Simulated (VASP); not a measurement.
# SrAl2O5 (P1) in VASP: single point with PBE

Aim: the single point of SrAl2O5 with PBE.

Everything below comes from runs of VASP 6.6.1. Logs are shortened: lines on timing, memory, paths and dates and some standing lists are left out, and cuts for length are marked.

## Step 1: The cell of the first run

The typed cell holds 8 atoms: a = 5.680 Å, b = 5.681 Å, c = 5.735 Å, α = 71.39°, β = 133.68°, γ = 128.67°.

The cell was generated, and may not be a known phase.

## Step 2: Single point, PBE

Input file INCAR:

```
PREC = Accurate
ENCUT = 600
EDIFF = 1E-6
ISMEAR = 0
SIGMA = 0.2
LREAL = F
LASPH = T
NELM = 120
ALGO = Normal
ISIF = 2
LWAVE = F
LCHARG = T
GGA = PE
LELF = T
LVHAR = T
NBANDS = 33
GGA_COMPAT = F
```

Input file KPOINTS:

```
regular mesh
0
Gamma
  4 4 4
```

Input file POSCAR:

```
SrAl2O5
1.0
    5.5968609344     -0.4303613062     -0.8655647190
   -3.1109058565      4.6760192090      0.8518512184
   -3.3806674379     -0.8550411264      4.5524320184
Sr Al O
1 2 5
Direct
    0.7300556333      0.1390617530      0.7755812491
    0.6716228726      0.4002965884      0.0964883452
    0.6703644279      0.7597649643      0.4546834973
    0.5408532431      0.4499036558      0.2756044005
    0.2130229214      1.0752382014      0.7310590081
    0.7122519809      0.0741202381      0.2236069194
    0.2170456062      0.6732602566      0.3276102133
    0.7107052945      0.6665973923      0.8201333571
```

Potentials or basis: VASP PAW PBE potentials, release 64 (Sr_sv, Al, O).

On the command line:

```
$ cat potpaw_PBE.64/Sr_sv/POTCAR potpaw_PBE.64/Al/POTCAR potpaw_PBE.64/O/POTCAR > POTCAR
$ mpirun -np 1 vasp_std > vasp.out
```

OUTCAR:

```text
PREC = Accurate
   ENCUT = 600
   EDIFF = 1E-6
   ISMEAR = 0
   LREAL = F
   LASPH = T
   NELM = 120
   ISIF = 2
   GGA = PE

 ion  position               nearest neighbor table
   1  0.730  0.139  0.776-   6 2.54   7 2.54   8 2.55   5 2.55   4 2.72   4 2.72   3 2.98   2 2.98
                             5 3.16   8 3.16   6 3.23   7 3.23   2 3.52   3 3.52   2 3.55   3 3.55
   2  0.672  0.400  0.096-   4 1.78   8 1.84   7 1.84   6 1.86   5 1.87   1 2.98   3 3.33   1 3.52
                             1 3.55   1 3.91   1 3.93
   3  0.670  0.760  0.455-   4 1.78   5 1.84   6 1.84   7 1.86   8 1.87   1 2.98   2 3.33   1 3.52
                             1 3.55   1 3.91   1 3.93
   4  0.541  0.450  0.276-   2 1.78   3 1.78   1 2.72   1 2.72
   5  0.213  0.075  0.731-   3 1.84   2 1.87   1 2.55   1 3.16
   6  0.712  0.074  0.224-   3 1.84   2 1.86   1 2.54   1 3.23
   7  0.217  0.673  0.328-   2 1.84   3 1.86   1 2.54   1 3.23
   8  0.711  0.667  0.820-   2 1.84   3 1.87   1 2.55   1 3.16

  LATTYP: Found a triclinic cell.
 ALAT       =     5.6805405895
 B/A-ratio  =     1.0096872761
 C/A-ratio  =     1.4931998030
 COS(alpha) =     0.0000582818
 COS(beta)  =     0.6210708167
 COS(gamma) =     0.6907146587

  Lattice vectors:

 A1 = (   3.1109058565,  -4.6760192090,  -0.8518512184)
 A2 = (   0.8947123600,  -3.3906167764,  -4.5387185178)
 A3 = (   7.8130544309,  -1.7157637388,   2.8213025804)

Analysis of symmetry for initial positions (statically):
=====================================================================
 Subroutine PRICEL returns:
 Original cell was already a primitive cell.

 Routine SETGRP: Setting up the symmetry group for a
 triclinic supercell.

 Subroutine GETGRP returns: Found  1 space group operations
 (whereof  1 operations were pure point group operations)
 out of a pool of  2 trial point group operations.

The static configuration has the point symmetry C_1 .

Analysis of symmetry for dynamics (positions and initial velocities):
=====================================================================
 Subroutine PRICEL returns:
 Original cell was already a primitive cell.

 Routine SETGRP: Setting up the symmetry group for a
 triclinic supercell.

 Subroutine GETGRP returns: Found  1 space group operations
 (whereof  1 operations were pure point group operations)
 out of a pool of  2 trial point group operations.

The dynamic configuration has the point symmetry C_1 .

 Subroutine INISYM returns: Found  1 space group operations
 (whereof  1 operations are pure point group operations),
 and found     1 'primitive' translations

----------------------------------------------------------------------------------------

                                     Primitive cell

  volume of cell :     102.3776

  direct lattice vectors                    reciprocal lattice vectors
     5.596860934 -0.430361306 -0.865564719     0.215043301  0.110203369  0.180391118
    -3.110905857  4.676019209  0.851851218     0.026365951  0.220293618  0.060955246
    -3.380667438 -0.855041126  4.552432018     0.035953096 -0.020268120  0.242555052

  length of vectors
     5.679724065  5.680540590  5.734513487     0.301544954  0.230086904  0.246041410

  position of ions in fractional coordinates (direct lattice)
     0.730055633  0.139061753  0.775581249
     0.671622873  0.400296588  0.096488345
     0.670364428  0.759764964  0.454683497
     0.540853243  0.449903656  0.275604401
     0.213022921  0.075238201  0.731059008
     0.712251981  0.074120238  0.223606919
     0.217045606  0.673260257  0.327610213
     0.710705295  0.666597392  0.820133357

  ion indices of the primitive-cell ions
   primitive index   ion index
                 1           1
                 2           2
                 3           3
                 4           4
                 5           5
                 6           6
                 7           7
                 8           8

----------------------------------------------------------------------------------------

 KPOINTS: regular mesh

Automatic generation of k-mesh.
 Grid dimensions read from file:
 generate k-points for:    4    4    4

 Generating k-lattice:

  Cartesian coordinates                     Fractional coordinates (reciprocal lattice)
     0.053760825  0.027550842  0.045097779     0.250000000  0.000000000  0.000000000
     0.006591488  0.055073405  0.015238812     0.000000000  0.250000000  0.000000000
     0.008988274 -0.005067030  0.060638763     0.000000000  0.000000000  0.250000000

  Length of vectors
     0.075386239  0.057521726  0.061510352

  Shift w.r.t. Gamma in fractional coordinates (k-lattice)
     0.000000000  0.000000000  0.000000000

 Subroutine IBZKPT returns following result:
 ===========================================

 Found     36 irreducible k-points:

 Following reciprocal coordinates:
            Coordinates               Weight
  0.000000  0.000000  0.000000      1.000000
  0.250000  0.000000 -0.000000      2.000000
  0.500000  0.000000 -0.000000      1.000000
  0.000000  0.250000 -0.000000      2.000000
  0.250000  0.250000 -0.000000      2.000000
  0.500000  0.250000 -0.000000      2.000000
[... 16 lines left out ...]
  0.000000 -0.250000  0.250000      2.000000
  0.250000 -0.250000  0.250000      2.000000
 [... further k-points ...]
   k-points           NKPTS =     36   k-points in BZ     NKDIM =     36   number of bands    NBANDS=     33
   number of dos      NEDOS =    301   number of ions     NIONS =      8
   total plane-waves  NPLWV = 110592
   dimension x,y,z NGX =    48 NGY =   48 NGZ =   48
   dimension x,y,z NGXF=    96 NGYF=   96 NGZF=   96
   ions per type =               1   2   5
   NGX,Y,Z   is equivalent  to a cutoff of  14.05, 14.05, 13.92 a.u.
   NGXF,Y,Z  is equivalent  to a cutoff of  28.10, 28.10, 27.83 a.u.
 SYSTEM =  unknown system
   PREC   = accura    normal or accurate (medium, high low for compatibility)
   ISTART =      0    job   : 0-new  1-cont  2-samecut
   ICHARG =      2    charge: 1-file 2-atom 10-const
   ISPIN  =      1    spin polarized calculation?
   LNONCOLLINEAR =      F non collinear calculations
   LSORBIT =      F    spin-orbit coupling
   LASPH  =      T    aspherical Exc in radial PAW
   ENCUT  =  600.0 eV  44.10 Ry    6.64 a.u.  11.34 11.35 11.45*2*pi/ulx,y,z
   NELM   =    120;   NELMIN=  2; NELMDL= -5     # of ELM steps
   EDIFF  = 0.1E-05   stopping-criterion for ELM
   LREAL  =      F    real-space projection
   EDIFFG = 0.1E-04   stopping-criterion for IOM
   NSW    =      0    number of steps for IOM
   IBRION =     -1    ionic relax: 0-MD 1-quasi-New 2-CG
   NFREE  =      0    steps in history (QN), initial steepest desc. (CG)
   ISIF   =      2    stress and relaxation
   ISYM   =      2    0-nonsym 1-usesym 2-fastsym
   POTIM  = 0.5000    time-step for ionic-motion
   TEBEG  =    0.0;   TEEND  =   0.0 temperature during run
   PSTRESS=    0.0 pullay stress
   NELECT =      46.0000    total number of electrons
   NUPDOWN=      -1.0000    fix difference up-down
   EMIN   =  10.00;   EMAX   =-10.00  energy-range for DOS
   EFERMI =   0.00;   METHOD = LEGACY
   ISMEAR =     0;   SIGMA  =   0.20  broadening in eV -4-tet -1-fermi 0-gaus
   EFERMI_NEDOS =   21; number of points for ismear=-14 and -15
   IALGO  =     38    algorithm
   IMIX   =      4    mixing-type and parameters
     AMIX     =   0.40;   BMIX     =  1.00
     AMIX_MAG =   1.60;   BMIX_MAG =  1.00
  volume/ion in A,a.u.               =      12.80        86.36
  Fermi-wavevector in a.u.,A,eV,Ry     =   1.253889  2.369506 21.391588  1.572237
  Thomas-Fermi vector in A             =   2.387720
   LORBIT       =      0    0 simple, 1 ext, 2 COOP (PROOUT), +10 PAW based schemes
   GGA     = PE    functional components
   LHFCALC =     F    Hartree Fock is set to
   AEXX    =    0.0000 exact exchange contribution
   IVDW    =     0    specifies the selected vdW correction
   LEPSILON=     F    determine dielectric tensor
   LRPA    =     F    only Hartree local field effects (RPA)
 non-spin polarized calculation
 Gauss-broadening in eV      SIGMA  =   0.20
  energy-cutoff  :      600.00
  volume of cell :      102.38
 maximum number of plane-waves:      3443
 NGX is ok and might be reduce to    48

 number of electron      46.0000000 magnetization

 Free energy of the ion-electron system (eV)
  ---------------------------------------------------
  ext. energy  EPLUGINS =         0.00000000
  ---------------------------------------------------
  free energy    TOTEN  =       -52.66029247 eV

  energy without entropy =      -52.61611058  energy(sigma->0) =      -52.63820153

 E-fermi :   3.1658     XC(G=0):  -9.8661

 val. band max:        3.1525150772   @ k =   0.5000   0.0000   0.2500
 cond. band min:       3.1669411013   @ k =   0.2500   0.2500   0.5000
 fundamental gap:      0.0144260242
 Fermi energy:         3.1657530126

 k-point     1 :       0.0000    0.0000    0.0000
  band No.  band energies     occupation
      1     -30.4837      2.00000
      2     -15.8615      2.00000
      3     -14.8538      2.00000
      4     -14.4367      2.00000
      5     -13.5872      2.00000
      6     -13.0717      2.00000
[... 25 lines left out ...]
     32      13.7494      0.00000
     33      13.8378      0.00000

 k-point     2 :       0.2500    0.0000   -0.0000
  band No.  band energies     occupation
      1     -30.4812      2.00000
      2     -15.5343      2.00000
      3     -14.8420      2.00000
      4     -14.4427      2.00000
      5     -13.9579      2.00000
      6     -13.4903      2.00000
[... 25 lines left out ...]
     32      13.2718      0.00000
     33      13.3275      0.00000

 k-point     3 :       0.5000    0.0000   -0.0000
  band No.  band energies     occupation
      1     -30.4788      2.00000
      2     -14.8196      2.00000
      3     -14.7857      2.00000
      4     -14.4558      2.00000
      5     -14.3465      2.00000
      6     -14.3041      2.00000
[... 25 lines left out ...]
     32      12.3183      0.00000
     33      13.0276      0.00000

 k-point     4 :       0.0000    0.2500   -0.0000
  band No.  band energies     occupation
      1     -30.4829      2.00000
      2     -15.7674      2.00000
      3     -15.0419      2.00000
      4     -14.4326      2.00000
      5     -13.5319      2.00000
      6     -13.1301      2.00000
[... 25 lines left out ...]
     32      12.8890      0.00000
     33      13.7374      0.00000

 k-point     5 :       0.2500    0.2500   -0.0000
  band No.  band energies     occupation
      1     -30.4805      2.00000
      2     -15.3103      2.00000
      3     -15.1516      2.00000
      4     -14.4579      2.00000
      5     -13.7745      2.00000
      6     -13.6786      2.00000
[... 604 lines left out ...]
 k-point    22 :      -0.2500    0.5000    0.2500
  band No.  band energies     occupation
      1     -30.4822      2.00000
      2     -15.8321      2.00000
      3     -15.0743      2.00000
      4     -14.4360      2.00000
      5     -13.6739      2.00000
      6     -12.9734      2.00000
[... 25 lines left out ...]
     32      11.8611      0.00000
     33      13.2280      0.00000

 k-point    23 :       0.0000   -0.2500    0.2500
  band No.  band energies     occupation
      1     -30.4812      2.00000
      2     -15.5343      2.00000
      3     -14.8422      2.00000
      4     -14.4427      2.00000
      5     -13.9578      2.00000
      6     -13.4903      2.00000
[... 25 lines left out ...]
     32      13.2733      0.00000
     33      13.3259      0.00000

 k-point    24 :       0.2500   -0.2500    0.2500
  band No.  band energies     occupation
      1     -30.4795      2.00000
      2     -15.1375      2.00000
      3     -15.0578      2.00000
      4     -14.3699      2.00000
      5     -14.0243      2.00000
      6     -13.9593      2.00000
[... 25 lines left out ...]
     32      12.8942      0.00000
     33      13.9052      0.00000

 [... further k-points ...]

------------------------ aborting loop because EDIFF is reached ----------------------------------------

  FORCE on cell =-STRESS in cart. coord.  units (eV):
  Direction    XX          YY          ZZ          XY          YZ          ZX
  --------------------------------------------------------------------------------------
  -------------------------------------------------------------------------------------
  Total        0.1830542      0.0883544     -0.0070101     -0.0771299      0.0237779     -0.0537275
  in kB        2.8647395      1.3827176     -0.1097053     -1.2070581      0.3721162     -0.8408175
  external PRESSURE =       1.3792506 kB  Pullay stress =       0.0000000 kB

 VOLUME and BASIS-vectors are now :
 -----------------------------------------------------------------------------
  energy-cutoff  :      600.00
  volume of cell :      102.38
      direct lattice vectors                 reciprocal lattice vectors
     5.596860934 -0.430361306 -0.865564719     0.215043301  0.110203369  0.180391118
    -3.110905857  4.676019209  0.851851218     0.026365951  0.220293618  0.060955246
    -3.380667438 -0.855041126  4.552432018     0.035953096 -0.020268120  0.242555052

 POSITION                                       TOTAL-FORCE (eV/Angst)
 -----------------------------------------------------------------------------------
      1.03143     -0.32709      3.01733         0.011276      0.019348     -0.000162
      2.18750      1.50025      0.19892         0.024749     -0.015486     -0.018777
     -0.14875      2.87540      2.13688        -0.025554      0.014277      0.019315
      0.69575      1.63534      1.16978         0.014381      0.024324     -0.000067
     -1.51327     -0.36495      3.20780        -0.012643     -0.005978     -0.003696
      2.99985     -0.15113      0.46459        -0.007245     -0.011353      0.014038
     -1.98722      2.77465      1.87707        -0.006198     -0.011277     -0.014140
     -0.86860      2.10991      3.68628         0.001234     -0.013855      0.003489
 -----------------------------------------------------------------------------------
    total drift:                               -0.000259     -0.000139      0.000023

  FREE ENERGIE OF THE ION-ELECTRON SYSTEM (eV)
  ---------------------------------------------------
  free  energy   TOTEN  =       -52.6602924706 eV

  energy  without entropy=      -52.6161105837  energy(sigma->0) =      -52.63820153
```

It took 4.2 min on 1 thread of Intel Xeon (Emerald Rapids), shared host; peak memory 0.39 GiB.

Results:

* Free energy: -52.6603 eV
* Pressure: 0.1 GPa
* Largest force: 0.035 eV/Å
* Band gap on the k mesh: zero (bands 23 and 24 overlap by 2.40 eV)

Forces on the atoms (eV/Å):
```
Sr   0.011  0.019  0.000
Al   0.025 -0.015 -0.019
Al  -0.026  0.014  0.019
O    0.014  0.024  0.000
O   -0.013 -0.006 -0.004
O   -0.007 -0.011  0.014
O   -0.006 -0.011 -0.014
O    0.001 -0.014  0.003
```

Levels at points of the mesh, in eV from the Fermi level:
```csv
k point,band 20,band 21,band 22,band 23,band 24,band 25,band 26,band 27
"(0.00, 0.00, 0.00)",-1.56,-1.55,-1.04,0.77,1.16,3.38,5.00,5.32
"(0.50, 0.00, 0.00)",-2.01,-1.74,-1.71,-1.51,-1.44,5.98,6.25,6.29
"(0.00, 0.50, 0.00)",-2.00,-1.46,-1.29,0.94,0.95,5.56,5.74,6.27
"(0.50, 0.50, 0.00)",-2.18,-2.09,-1.96,-0.88,-0.76,5.34,5.91,6.01
"(0.00, 0.00, 0.50)",-2.13,-2.12,-1.90,-0.84,-0.80,5.28,5.88,6.01
"(0.50, 0.00, 0.50)",-2.00,-1.46,-1.30,0.94,0.95,5.55,5.74,6.27
"(0.00, 0.50, 0.50)",-2.01,-1.74,-1.71,-1.51,-1.44,5.98,6.25,6.30
"(0.50, 0.50, 0.50)",-2.13,-1.50,-0.85,0.78,1.15,4.95,5.76,6.89
```

Caveat: the k points lie up to 0.39 Å⁻¹ apart, too coarse for converged energies and pressures of a metal.
